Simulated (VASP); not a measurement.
Here is a VASP 6.6.1 calculation.

INCAR

```
SYSTEM = Si2WC3
  PREC = Accurate
  ENCUT = 600
  EDIFF = 1E-7
  ISMEAR = 0
  SIGMA = 0.2
  LREAL = .False.
  LASPH = .True.
  NELM = 120
  ALGO = Normal
  ISIF = 3
  LWAVE = .False.
  LCHARG = .False.
  GGA = PE
  IBRION = 2
  NSW = 36
  EDIFFG = -0.08
  GGA_COMPAT = .False.
  NELMIN = 4
```

File KPOINTS:

```
regular mesh
0
Gamma
  4 4 5
  0 0 0
```

POSCAR

```
Si2WC3
1.0
    5.0867864600      0.0000000000      0.0000000000
   -2.5433932300      4.4052863000      0.0000000000
    0.0000000000      0.0000000000      3.5728039300
Si W C
2 1 3
Direct
    0.6666666700      0.3333333300      0.9631379800
    0.3333333300      0.6666666700      0.9631379800
    0.0000000000      0.0000000000      0.8888130200
    0.5000000000      0.5000000000      0.4595159900
    0.5000000000      0.0000000000      0.4595159900
    0.0000000000      0.5000000000      0.4595159900
```

Potentials or basis: VASP PAW PBE potentials, release 64 (Si, W_sv, C).

The run is started by

```sh
$ cat potpaw_PBE.64/Si/POTCAR potpaw_PBE.64/W_sv/POTCAR potpaw_PBE.64/C/POTCAR > POTCAR
$ mpirun -np 1 vasp_std > vasp.out
```

Predict the band gap on the k mesh.

zero (bands 17 and 18 overlap by 2.01 eV).

Estimate the relaxed cell.

a = 4.903 Å, b = 4.903 Å, c = 2.826 Å, α = 90.00°, β = 90.00°, γ = 120.00°.

Estimate the space group after relaxing (to 0.1 Å).

P6/mmm (No. 191).

Forces in eV/Å, atoms in the order of the input:
```
Si   0.000  0.000  0.049
Si   0.000  0.000  0.049
W    0.000  0.000 -0.055
C    0.000  0.000 -0.014
C    0.000  0.000 -0.014
C    0.000  0.000 -0.014
```

Caveat: spin-orbit coupling is left out, which moves the levels of the heavy elements; the relaxation stopped at a loose force limit of 0.08 eV/Å, so its end isn't a converged minimum.

Cost: the PBE cell relaxation behind this (6 atoms in its input) took 15 min on one MPI rank of Intel Xeon (Emerald Rapids). The host was shared with other jobs.
